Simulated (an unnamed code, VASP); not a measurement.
One calculation of NbH, two programs

Contents of POSCAR:

```
NbH
1.0
   -1.6069640000      1.6069640000      1.9843010000
    1.6069640000     -1.6069640000      1.9843010000
    1.6069640000      1.6069640000     -1.9843010000
Nb H
1 1
Direct
    0.0000000000      0.0000000000      0.0000000000
    0.5000000000      0.5000000000      0.0000000000
```

File INCAR.step1:

```
PREC     = Accurate       # precision mode
ENCUT    = 520            # plane-wave cutoff, eV
ISMEAR   = 0              # smearing method
SIGMA    = 0.05           # smearing width, eV
LREAL    = F              # projectors in reciprocal space
LASPH    = T              # aspherical terms in the spheres
NELM     = 100            # most SCF steps
NBANDS   = 14             # bands
GGA      = PE             # functional
ALGO     = Normal         # electronic algorithm
EDIFF    = 1E-4           # SCF threshold, eV
LWAVE    = T              # write WAVECAR
LCHARG   = F              # write CHGCAR
```

The input INCAR.step2:

```
PREC     = Accurate       # precision mode
ENCUT    = 520            # plane-wave cutoff, eV
EDIFF    = 1E-6           # SCF threshold, eV
ISMEAR   = 0              # smearing method
SIGMA    = 0.05           # smearing width, eV
LREAL    = F              # projectors in reciprocal space
LASPH    = T              # aspherical terms in the spheres
NELM     = 100            # most SCF steps
ALGO     = Normal         # electronic algorithm
ISIF     = 2              # what is computed and relaxed
LWAVE    = F              # write WAVECAR
LCHARG   = T              # write CHGCAR
METAGGA  = R2SCAN         # meta-GGA
LMIXTAU  = T            
LELF     = T              # ELF
LVHAR    = T            
NBANDS   = 14             # bands
ISTART   = 1
```

Contents of KPOINTS:

```
regular mesh
0
Gamma
  14 14 14
```

Input for the unnamed code:

```yaml
crystal:
  lattice:
    - [-1.606964, 1.606964, 1.984301]
    - [1.606964, -1.606964, 1.984301]
    - [1.606964, 1.606964, -1.984301]
  atoms:
    - { symbol: Nb, position: [0.0, 0.0, 0.0] }
    - { symbol: H, position: [0.5, 0.5, 0.0] }
basis:
  ecutwfc: 500
  fft_grid_basis: typed
kpoints:
  mp_grid: { grid: [14, 14, 14] }
hamiltonian:
  xc: r2scan
  pseudopotentials: { kind: paw }
scf:
  occupations: { method: gaussian, width: 0.05 }
output:
  forces: true
  stress: true
  eigenvalues: true
  bader: true
  write_density: true
  volumetric_format: npy
  elf: true
```

Alike in both runs: task single point; functional r2SCAN; k mesh 14 × 14 × 14; occupations gaussian, width 0.05 eV; no spin polarisation.

|  | VASP | unnamed code |
| --- | --- | --- |
| version | VASP 6.6.1 | unnamed code |
| potentials or method | VASP PAW PBE potentials, release 64 (Nb_sv, H) | scalar-relativistic, plane waves, PAW |
| plane-wave cutoff (eV) | 520 | 500 |
| valence electrons in the cell | 14 | 14 |

The unnamed code gave:

- gap on the k mesh at the Fermi level (eV): none
- pressure (GPa): -3.4
- traceless stress, the component that is largest in VASP (GPa): -2.20

Q: Estimate VASP's values.

A: gap on the k mesh at the Fermi level (eV): none; pressure (GPa): -3.7; traceless stress, the component that is largest in VASP (GPa): -2.14.

VASP's potentials were made for PBE, not for r2SCAN. A gap of «none» marks a metal or a gap that the smearing closes. The functional is the same, so the differences come from potentials, cutoffs and numerics.

How long it took:

|  | unnamed code | VASP |
| --- | --- | --- |
| wall time | 32 s | not given |
| run on | 1 thread | 1 core |
| processor | Arm Neoverse N1 | Intel Xeon Platinum 8488C (Sapphire Rapids) |
| launch command | `dft run input.yaml --threads 1 --pin off --max-ram 2560MiB --backend cpu --events-out ev --progress --plain --runs-dir out` | `mpirun -np 1 vasp_std > vasp.out` |

Each time is that of a single run on a shared host, so it is rough. A run may also have computed things that aren't shown. The unnamed code was a development build.
